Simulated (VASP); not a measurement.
# Si3N (Pm-3m) in VASP: single point with PBE

Aim: the single point of Si3N with PBE.

All numbers are computed with VASP 6.6.1; they aren't measurements. Logs are shortened: lines on timing, memory, paths and dates and some standing lists are left out, and cuts for length are marked.

## Step 1: The cell of the first run

It takes space group Pm-3m (No. 221, cubic). Conventional cell: a = 3.698 Å, b = 3.698 Å, c = 3.698 Å, α = 90.00°, β = 90.00°, γ = 90.00°. Within 3.4 Å of Si (site symmetry 4/mmm) lie 8 Si at 2.61 Å and 4 N at 2.61 Å. Within 3.4 Å of N (site symmetry m-3m) lie 12 Si at 2.61 Å.

## Step 2: Single point, PBE

Input file INCAR:

```
SYSTEM = Si3N
  PREC = Accurate
  ENCUT = 600
  EDIFF = 1E-6
  ISMEAR = 0
  SIGMA = 0.1
  LREAL = .FALSE.
  LASPH = .TRUE.
  NELM = 120
  ALGO = Normal
  ISIF = 2
  LWAVE = .FALSE.
  LCHARG = .TRUE.
  GGA = PE
  LELF = .TRUE.
  LVHAR = .TRUE.
  NBANDS = 16
  GGA_COMPAT = .FALSE.
```

Input file KPOINTS:

```
regular mesh
0
G
  6 6 6
  0 0 0
```

Input file POSCAR:

```
Si3N
1.0
    3.6975029066      0.0000000000      0.0000000000
    0.0000000000      3.6975029066      0.0000000000
    0.0000000000      0.0000000000      3.6975029066
Si N
3 1
Direct
    0.0000000000      0.5000000000      0.5000000000
    0.5000000000      0.0000000000      0.5000000000
    0.5000000000      0.5000000000      0.0000000000
    0.0000000000      0.0000000000      0.0000000000
```

Potentials or basis: VASP PAW PBE potentials, release 64 (Si, N).

Started as:

```bash
$ cat potpaw_PBE.64/Si/POTCAR potpaw_PBE.64/N/POTCAR > POTCAR
$ mpirun -np 1 vasp_std > vasp.out
```

OUTCAR:

```text
SYSTEM = Si3N
   PREC = Accurate
   ENCUT = 600
   EDIFF = 1E-6
   ISMEAR = 0
   LREAL = .FALSE.
   LASPH = .TRUE.
   NELM = 120
   ISIF = 2
   GGA = PE

 ion  position               nearest neighbor table
   1  0.000  0.500  0.500-   2 2.61   3 2.61   3 2.61   2 2.61   2 2.61   3 2.61   3 2.61   2 2.61

   2  0.500  0.000  0.500-   1 2.61   3 2.61   3 2.61   1 2.61   3 2.61   3 2.61   1 2.61   1 2.61

   3  0.500  0.500  0.000-   1 2.61   2 2.61   1 2.61   2 2.61   2 2.61   2 2.61   1 2.61   1 2.61

   4  0.000  0.000  0.000-

  LATTYP: Found a simple cubic cell.
 ALAT       =     3.6975029066

  Lattice vectors:

 A1 = (   3.6975029066,   0.0000000000,   0.0000000000)
 A2 = (   0.0000000000,   3.6975029066,   0.0000000000)
 A3 = (   0.0000000000,   0.0000000000,   3.6975029066)

Analysis of symmetry for initial positions (statically):
=====================================================================
 Subroutine PRICEL returns:
 Original cell was already a primitive cell.

 Routine SETGRP: Setting up the symmetry group for a
 simple cubic supercell.

 Subroutine GETGRP returns: Found 48 space group operations
 (whereof 48 operations were pure point group operations)
 out of a pool of 48 trial point group operations.

The static configuration has the point symmetry O_h .

Analysis of symmetry for dynamics (positions and initial velocities):
=====================================================================
 Subroutine PRICEL returns:
 Original cell was already a primitive cell.

 Routine SETGRP: Setting up the symmetry group for a
 simple cubic supercell.

 Subroutine GETGRP returns: Found 48 space group operations
 (whereof 48 operations were pure point group operations)
 out of a pool of 48 trial point group operations.

The dynamic configuration has the point symmetry O_h .

 Subroutine INISYM returns: Found 48 space group operations
 (whereof 48 operations are pure point group operations),
 and found     1 'primitive' translations

----------------------------------------------------------------------------------------

                                     Primitive cell

  volume of cell :      50.5505
[... 85 lines left out ...]
   LASPH  =      T    aspherical Exc in radial PAW
   ENCUT  =  600.0 eV  44.10 Ry    6.64 a.u.   7.38  7.38  7.38*2*pi/ulx,y,z
   NELM   =    120;   NELMIN=  2; NELMDL= -5     # of ELM steps
   EDIFF  = 0.1E-05   stopping-criterion for ELM
   LREAL  =      F    real-space projection
   EDIFFG = 0.1E-04   stopping-criterion for IOM
   NSW    =      0    number of steps for IOM
   IBRION =     -1    ionic relax: 0-MD 1-quasi-New 2-CG
   NFREE  =      0    steps in history (QN), initial steepest desc. (CG)
   ISIF   =      2    stress and relaxation
   ISYM   =      2    0-nonsym 1-usesym 2-fastsym
   POTIM  = 0.5000    time-step for ionic-motion
   TEBEG  =    0.0;   TEEND  =   0.0 temperature during run
   PSTRESS=    0.0 pullay stress
   NELECT =      17.0000    total number of electrons
   NUPDOWN=      -1.0000    fix difference up-down
   EMIN   =  10.00;   EMAX   =-10.00  energy-range for DOS
   EFERMI =   0.00;   METHOD = LEGACY
   ISMEAR =     0;   SIGMA  =   0.10  broadening in eV -4-tet -1-fermi 0-gaus
   EFERMI_NEDOS =   21; number of points for ismear=-14 and -15
   IALGO  =     38    algorithm
   IMIX   =      4    mixing-type and parameters
     AMIX     =   0.40;   BMIX     =  1.00
     AMIX_MAG =   1.60;   BMIX_MAG =  1.00
  volume/ion in A,a.u.               =      12.64        85.28
  Fermi-wavevector in a.u.,A,eV,Ry     =   1.138455  2.151368 17.634242  1.296080
  Thomas-Fermi vector in A             =   2.275160
   LORBIT       =      0    0 simple, 1 ext, 2 COOP (PROOUT), +10 PAW based schemes
   GGA     = PE    functional components
   LHFCALC =     F    Hartree Fock is set to
   AEXX    =    0.0000 exact exchange contribution
   IVDW    =     0    specifies the selected vdW correction
   LEPSILON=     F    determine dielectric tensor
   LRPA    =     F    only Hartree local field effects (RPA)
 non-spin polarized calculation
 Gauss-broadening in eV      SIGMA  =   0.10
  energy-cutoff  :      600.00
  volume of cell :       50.55
 maximum number of plane-waves:      1743
 NGX is ok and might be reduce to    30

 number of electron      17.0000000 magnetization

 Free energy of the ion-electron system (eV)
  ---------------------------------------------------
  ext. energy  EPLUGINS =         0.00000000
  ---------------------------------------------------
  free energy    TOTEN  =       -19.90877753 eV

  energy without entropy =      -19.89905680  energy(sigma->0) =      -19.90391716

 E-fermi :   9.5257     XC(G=0): -11.3850

 val. band max:        9.4354504714   @ k =   0.3333   0.1667   0.0000
 cond. band min:       9.5288158784   @ k =   0.5000   0.3333   0.0000
 fundamental gap:      0.0933654070
 Fermi energy:         9.5257084667

 k-point     1 :       0.0000    0.0000    0.0000
  band No.  band energies     occupation
      1      -6.5680      2.00000
      2      -0.6197      2.00000
      3       4.0148      2.00000
      4       4.0148      2.00000
      5       4.0148      2.00000
      6       6.0811      2.00000
[... 357 lines left out ...]
      3       2.2895      2.00000
      4       2.2895      2.00000
      5       2.2895      2.00000
      6       2.6234      2.00000
[... 8 lines left out ...]
     15      20.2890      0.00000
     16      20.2890      0.00000

------------------------ aborting loop because EDIFF is reached ----------------------------------------

  FORCE on cell =-STRESS in cart. coord.  units (eV):
  Direction    XX          YY          ZZ          XY          YZ          ZX
  --------------------------------------------------------------------------------------
  -------------------------------------------------------------------------------------
  Total       -0.0646417     -0.0646417     -0.0646417      0.0000000      0.0000000     -0.0000000
  in kB       -2.0487911     -2.0487911     -2.0487911      0.0000000      0.0000000     -0.0000000
  external PRESSURE =      -2.0487911 kB  Pullay stress =       0.0000000 kB

 VOLUME and BASIS-vectors are now :
 -----------------------------------------------------------------------------
  energy-cutoff  :      600.00
  volume of cell :       50.55
      direct lattice vectors                 reciprocal lattice vectors
     3.697502907  0.000000000  0.000000000     0.270452796  0.000000000  0.000000000
     0.000000000  3.697502907  0.000000000     0.000000000  0.270452796  0.000000000
     0.000000000  0.000000000  3.697502907     0.000000000  0.000000000  0.270452796

 POSITION                                       TOTAL-FORCE (eV/Angst)
 -----------------------------------------------------------------------------------
      0.00000      1.84875      1.84875         0.000000      0.000000      0.000000
      1.84875      0.00000      1.84875         0.000000      0.000000      0.000000
      1.84875      1.84875      0.00000         0.000000      0.000000      0.000000
      0.00000      0.00000      0.00000         0.000000      0.000000      0.000000
 -----------------------------------------------------------------------------------
    total drift:                               -0.000000     -0.000000     -0.000000

  FREE ENERGIE OF THE ION-ELECTRON SYSTEM (eV)
  ---------------------------------------------------
  free  energy   TOTEN  =       -19.9087775264 eV

  energy  without entropy=      -19.8990567969  energy(sigma->0) =      -19.90391716
```

stdout:

```text
POSCAR found type information on POSCAR SiN
 POSCAR found :  2 types and       4 ions
 scaLAPACK will be used
 LDA part: xc-table for (Slater+PW92), standard interpolation
 POSCAR, INCAR and KPOINTS ok, starting setup
 FFT: planning ... GRIDC
 FFT: planning ... GRID_SOFT
 FFT: planning ... GRID
 WAVECAR not read
 entering main loop
```

It took 19 s on 1 thread of Intel Xeon 8481C, shared host; peak memory 0.16 GiB.

Results:

| Item | Value |
| --- | --- |
| Free energy | -19.9088 eV |
| Pressure | -0.2 GPa |
| Band gap on the k mesh | zero (an odd number of electrons rules out a gap without spin polarisation) |

Caveat: an odd number of electrons without spin polarisation forces a metal; a magnetic or distorted state may lie lower.

The gap in the log of VASP goes by the Fermi energy; the results here count the filled bands.